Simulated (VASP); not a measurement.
# NaB (Fm-3m) in VASP: single point with PBE

Aim: the single point of NaB with PBE.

All numbers are computed with VASP 6.6.1; they aren't measurements. Logs are shortened: lines on timing, memory, paths and dates and some standing lists are left out, and cuts for length are marked.

## 1. The cell of the first run

It takes space group Fm-3m (No. 225, cubic). The conventional cell has a = 4.909 Å, b = 4.909 Å, c = 4.909 Å, α = 90.00°, β = 90.00°, γ = 90.00°. Within 3.2 Å of Na (site symmetry m-3m) lie 6 B at 2.45 Å. B (site symmetry m-3m) has 6 Na at 2.45 Å within 3.2 Å.

## 2. Single point, PBE

POSCAR reads:

```
NaB
1.0
    0.0000000000      2.4544380000      2.4544380000
    2.4544380000      0.0000000000      2.4544380000
    2.4544380000      2.4544380000      0.0000000000
Na B
1 1
Direct
    0.0000000000      0.0000000000      0.0000000000
    0.5000000000      0.5000000000      0.5000000000
```

INCAR.step1 reads:

```
SYSTEM = NaB
  ALGO = Normal
  EDIFF = 1E-6
  ENCUT = 420
  GGA = PE
  GGA_COMPAT = .FALSE.
  ISIF = 2
  ISMEAR = -1
  LASPH = .TRUE.
  LCHARG = .TRUE.
  LORBIT = 11
  LREAL = .FALSE.
  LWAVE = .FALSE.
  NBANDS = 12
  NEDOS = 2001
  NELM = 120
  PREC = Accurate
  SIGMA = 0.0191
```

KPOINTS.step1 reads:

```
k-points
0
G
  12 12 12
  0 0 0
```

INCAR.step2 reads:

```
SYSTEM = NaB
  ALGO = Normal
  EDIFF = 1E-6
  ENCUT = 420
  GGA = PE
  GGA_COMPAT = .FALSE.
  ICHARG = 11
  ISIF = 2
  ISMEAR = -5
  LASPH = .TRUE.
  LCHARG = .FALSE.
  LORBIT = 10
  LREAL = .FALSE.
  LWAVE = .FALSE.
  NBANDS = 12
  NEDOS = 2001
  NELM = 120
  PREC = Accurate
  SIGMA = 0.0191
```

KPOINTS.step2 reads:

```
k-points
0
G
  18 18 18
  0 0 0
```

Potentials or basis: VASP PAW PBE potentials, release 64 (Na_pv, B).

Launch:

```
$ cat potpaw_PBE.64/Na_pv/POTCAR potpaw_PBE.64/B/POTCAR > POTCAR
$ cp INCAR.step1 INCAR
$ cp KPOINTS.step1 KPOINTS
$ mpirun -np 1 vasp_std > vasp.out
$ cp INCAR.step2 INCAR
$ cp KPOINTS.step2 KPOINTS
$ mpirun -np 1 vasp_std > vasp.out
```

OUTCAR:

```text
SYSTEM = NaB
   EDIFF = 1E-6
   ENCUT = 420
   GGA = PE
   ICHARG = 11
   ISIF = 2
   ISMEAR = -5
   LASPH = .TRUE.
   LORBIT = 10
   LREAL = .FALSE.
   NELM = 120
   PREC = Accurate

 ion  position               nearest neighbor table
   1  0.000  0.000  0.000-   2 2.45   2 2.45   2 2.45   2 2.45   2 2.45   2 2.45
   2  0.500  0.500  0.500-   1 2.45   1 2.45   1 2.45   1 2.45   1 2.45   1 2.45

  LATTYP: Found a face centered cubic cell.
 ALAT       =     4.9088760000

  Lattice vectors:

 A1 = (   0.0000000000,   2.4544380000,   2.4544380000)
 A2 = (   2.4544380000,   0.0000000000,   2.4544380000)
 A3 = (   2.4544380000,   2.4544380000,   0.0000000000)

Analysis of symmetry for initial positions (statically):
=====================================================================
 Subroutine PRICEL returns:
 Original cell was already a primitive cell.

 Routine SETGRP: Setting up the symmetry group for a
 face centered cubic supercell.

 Subroutine GETGRP returns: Found 48 space group operations
 (whereof 48 operations were pure point group operations)
 out of a pool of 48 trial point group operations.

The static configuration has the point symmetry O_h .

Analysis of symmetry for dynamics (positions and initial velocities):
=====================================================================
 Subroutine PRICEL returns:
 Original cell was already a primitive cell.

 Routine SETGRP: Setting up the symmetry group for a
 face centered cubic supercell.

 Subroutine GETGRP returns: Found 48 space group operations
 (whereof 48 operations were pure point group operations)
 out of a pool of 48 trial point group operations.

The dynamic configuration has the point symmetry O_h .

 Subroutine INISYM returns: Found 48 space group operations
 (whereof 48 operations are pure point group operations),
 and found     1 'primitive' translations

----------------------------------------------------------------------------------------

                                     Primitive cell

  volume of cell :      29.5724

  direct lattice vectors                    reciprocal lattice vectors
     0.000000000  2.454438000  2.454438000    -0.203712622  0.203712622  0.203712622
     2.454438000  0.000000000  2.454438000     0.203712622 -0.203712622  0.203712622
     2.454438000  2.454438000  0.000000000     0.203712622  0.203712622 -0.203712622

  length of vectors
     3.471099508  3.471099508  3.471099508     0.352840611  0.352840611  0.352840611

  position of ions in fractional coordinates (direct lattice)
     0.000000000  0.000000000  0.000000000
     0.500000000  0.500000000  0.500000000

  ion indices of the primitive-cell ions
   primitive index   ion index
                 1           1
                 2           2

----------------------------------------------------------------------------------------

 KPOINTS: k-points

Automatic generation of k-mesh.
 Grid dimensions read from file:
 generate k-points for:   18   18   18

 Generating k-lattice:

  Cartesian coordinates                     Fractional coordinates (reciprocal lattice)
    -0.011317368  0.011317368  0.011317368     0.055555556  0.000000000  0.000000000
     0.011317368 -0.011317368  0.011317368     0.000000000  0.055555556  0.000000000
     0.011317368  0.011317368 -0.011317368     0.000000000  0.000000000  0.055555556

  Length of vectors
     0.019602256  0.019602256  0.019602256

  Shift w.r.t. Gamma in fractional coordinates (k-lattice)
     0.000000000  0.000000000  0.000000000

 TETIRR: Found    806 inequivalent tetrahedra from    34992

 Subroutine IBZKPT returns following result:
 ===========================================

 Found    195 irreducible k-points:

 Following reciprocal coordinates:
            Coordinates               Weight
  0.000000  0.000000  0.000000      1.000000
  0.055556  0.000000  0.000000      8.000000
  0.111111  0.000000  0.000000      8.000000
  0.166667  0.000000  0.000000      8.000000
  0.222222  0.000000  0.000000      8.000000
  0.277778  0.000000  0.000000      8.000000
[... 16 lines left out ...]
 -0.277778  0.055556  0.000000     24.000000
 -0.222222  0.055556  0.000000     24.000000
 [... further k-points ...]
   k-points           NKPTS =    195   k-points in BZ     NKDIM =    195   number of bands    NBANDS=     12
   number of dos      NEDOS =   2001   number of ions     NIONS =      2
   total plane-waves  NPLWV =  13824
   dimension x,y,z NGX =    24 NGY =   24 NGZ =   24
   dimension x,y,z NGXF=    48 NGYF=   48 NGZF=   48
   ions per type =               1   1
   NGX,Y,Z   is equivalent  to a cutoff of  11.49, 11.49, 11.49 a.u.
   NGXF,Y,Z  is equivalent  to a cutoff of  22.99, 22.99, 22.99 a.u.
 SYSTEM =  NaB
   PREC   = accura    normal or accurate (medium, high low for compatibility)
   ISTART =      0    job   : 0-new  1-cont  2-samecut
   ICHARG =     11    charge: 1-file 2-atom 10-const
   ISPIN  =      1    spin polarized calculation?
   LNONCOLLINEAR =      F non collinear calculations
   LSORBIT =      F    spin-orbit coupling
   LASPH  =      T    aspherical Exc in radial PAW
   ENCUT  =  420.0 eV  30.87 Ry    5.56 a.u.   5.80  5.80  5.80*2*pi/ulx,y,z
   NELM   =    120;   NELMIN=  2; NELMDL=  0     # of ELM steps
   EDIFF  = 0.1E-05   stopping-criterion for ELM
   LREAL  =      F    real-space projection
   EDIFFG = 0.1E-04   stopping-criterion for IOM
   NSW    =      0    number of steps for IOM
   IBRION =     -1    ionic relax: 0-MD 1-quasi-New 2-CG
   NFREE  =      0    steps in history (QN), initial steepest desc. (CG)
   ISIF   =      2    stress and relaxation
   ISYM   =      2    0-nonsym 1-usesym 2-fastsym
   POTIM  = 0.5000    time-step for ionic-motion
   TEBEG  =    0.0;   TEEND  =   0.0 temperature during run
   PSTRESS=    0.0 pullay stress
   NELECT =      10.0000    total number of electrons
   NUPDOWN=      -1.0000    fix difference up-down
   EMIN   =  10.00;   EMAX   =-10.00  energy-range for DOS
   EFERMI =   0.00;   METHOD = LEGACY
   ISMEAR =    -5;   SIGMA  =   0.02  broadening in eV -4-tet -1-fermi 0-gaus
   EFERMI_NEDOS =   21; number of points for ismear=-14 and -15
   IALGO  =     38    algorithm
   IMIX   =      4    mixing-type and parameters
     AMIX     =   0.40;   BMIX     =  1.00
     AMIX_MAG =   1.60;   BMIX_MAG =  1.00
  volume/ion in A,a.u.               =      14.79        99.78
  Fermi-wavevector in a.u.,A,eV,Ry     =   1.140546  2.155319 17.699070  1.300845
  Thomas-Fermi vector in A             =   2.277248
   LORBIT       =     10    0 simple, 1 ext, 2 COOP (PROOUT), +10 PAW based schemes
   GGA     = PE    functional components
   LHFCALC =     F    Hartree Fock is set to
   AEXX    =    0.0000 exact exchange contribution
   IVDW    =     0    specifies the selected vdW correction
   LEPSILON=     F    determine dielectric tensor
   LRPA    =     F    only Hartree local field effects (RPA)
 non-spin polarized calculation
 Fermi weights with tetrahedron method with Bloechl corrections
  energy-cutoff  :      420.00
  volume of cell :       29.57
 maximum number of plane-waves:       589

 number of electron       9.9999990 magnetization

 Free energy of the ion-electron system (eV)
  ---------------------------------------------------
  ext. energy  EPLUGINS =         0.00000000
  ---------------------------------------------------
  free energy    TOTEN  =        -4.01420471 eV

  energy without entropy =       -4.01420471  energy(sigma->0) =       -4.01420471

 E-fermi :   2.0757     XC(G=0):  -9.3240

 val. band max:        2.0915695995   @ k =   0.3889   0.2222   0.1111
 cond. band min:       2.0719585935   @ k =   0.2778   0.0000   0.0000
 fundamental gap:     -0.0196110060
 Fermi energy:         2.0756654467

 k-point     1 :       0.0000    0.0000    0.0000
  band No.  band energies     occupation
      1     -20.7023      2.00000
      2     -20.7023      2.00000
      3     -20.7023      2.00000
      4      -6.0022      2.00000
      5       5.1188      0.00000
      6       5.1188      0.00000
      7       5.1188      0.00000
      8      12.5874      0.00000
      9      13.4138      0.00000
     10      13.4138      0.00000
     11      13.4138      0.00000
     12      16.0673      0.00000

 k-point     2 :       0.0556    0.0000    0.0000
  band No.  band energies     occupation
      1     -20.7059      2.00000
      2     -20.7025      2.00000
      3     -20.7025      2.00000
      4      -5.9525      2.00000
      5       4.9477      0.00000
      6       5.0850      0.00000
      7       5.0850      0.00000
      8      12.6530      0.00000
      9      13.1237      0.00000
     10      13.4960      0.00000
     11      13.4960      0.00000
     12      16.5930      0.00000

 k-point     3 :       0.1111    0.0000    0.0000
  band No.  band energies     occupation
      1     -20.7161      2.00000
      2     -20.7036      2.00000
      3     -20.7036      2.00000
      4      -5.8046      2.00000
      5       4.4708      0.00000
      6       4.9905      0.00000
      7       4.9905      0.00000
      8      12.3777      0.00000
      9      13.0974      0.00000
     10      13.7214      0.00000
     11      13.7214      0.00000
     12      17.3752      0.00000
[... 286 lines left out ...]
 k-point    23 :      -0.2778    0.0556    0.0000
  band No.  band energies     occupation
      1     -20.7764      2.00000
      2     -20.7130      2.00000
      3     -20.7076      2.00000
      4      -4.6384      2.00000
      5       1.7974      1.80604
      6       4.2721      0.00000
      7       4.5314      0.00000
      8      11.1066      0.00000
      9      14.0920      0.00000
     10      14.4100      0.00000
     11      14.9164      0.00000
     12      17.1932      0.00000

 k-point    24 :      -0.2222    0.0556    0.0000
  band No.  band energies     occupation
      1     -20.7572      2.00000
      2     -20.7112      2.00000
      3     -20.7057      2.00000
      4      -5.0646      2.00000
      5       2.6622     -0.11049
      6       4.4258      0.00000
      7       4.6919      0.00000
      8      11.3710      0.00000
      9      13.8158      0.00000
     10      14.3331      0.00000
     11      14.7134      0.00000
     12      16.7261      0.00000

 [... further k-points ...]

------------------------ aborting loop because EDIFF is reached ----------------------------------------

  FORCE on cell =-STRESS in cart. coord.  units (eV):
  Direction    XX          YY          ZZ          XY          YZ          ZX
  --------------------------------------------------------------------------------------
  -------------------------------------------------------------------------------------
  Total        2.3103223      2.3103223      2.3103223     -0.0000000      0.0000000      0.0000000
  in kB      125.1690523    125.1690523    125.1690523     -0.0000000      0.0000000      0.0000000
  external PRESSURE =     125.1690523 kB  Pullay stress =       0.0000000 kB

 VOLUME and BASIS-vectors are now :
 -----------------------------------------------------------------------------
  energy-cutoff  :      420.00
  volume of cell :       29.57
      direct lattice vectors                 reciprocal lattice vectors
     0.000000000  2.454438000  2.454438000    -0.203712622  0.203712622  0.203712622
     2.454438000  0.000000000  2.454438000     0.203712622 -0.203712622  0.203712622
     2.454438000  2.454438000  0.000000000     0.203712622  0.203712622 -0.203712622

 POSITION                                       TOTAL-FORCE (eV/Angst)
 -----------------------------------------------------------------------------------
      0.00000      0.00000      0.00000         0.000000      0.000000     -0.000000
      2.45444      2.45444      2.45444        -0.000000     -0.000000      0.000000
 -----------------------------------------------------------------------------------
    total drift:                                0.000000     -0.000000     -0.000000

  FREE ENERGIE OF THE ION-ELECTRON SYSTEM (eV)
  ---------------------------------------------------
  free  energy   TOTEN  =        -4.0142047117 eV

  energy  without entropy=       -4.0142047117  energy(sigma->0) =       -4.01420471

 total charge

# of ion       s       p       d       tot
------------------------------------------
    1        0.129   6.035   0.000   6.165
    2        0.896   0.610   0.000   1.506
--------------------------------------------------
tot          1.026   6.645   0.000   7.671
```

It took 21 s on 1 thread of Intel Xeon 8481C, shared host; peak memory 0.16 GiB.

What came out:

| Quantity | Value |
| --- | --- |
| Valence electrons inside the program's atomic spheres | Na 6.17; B 1.51 |
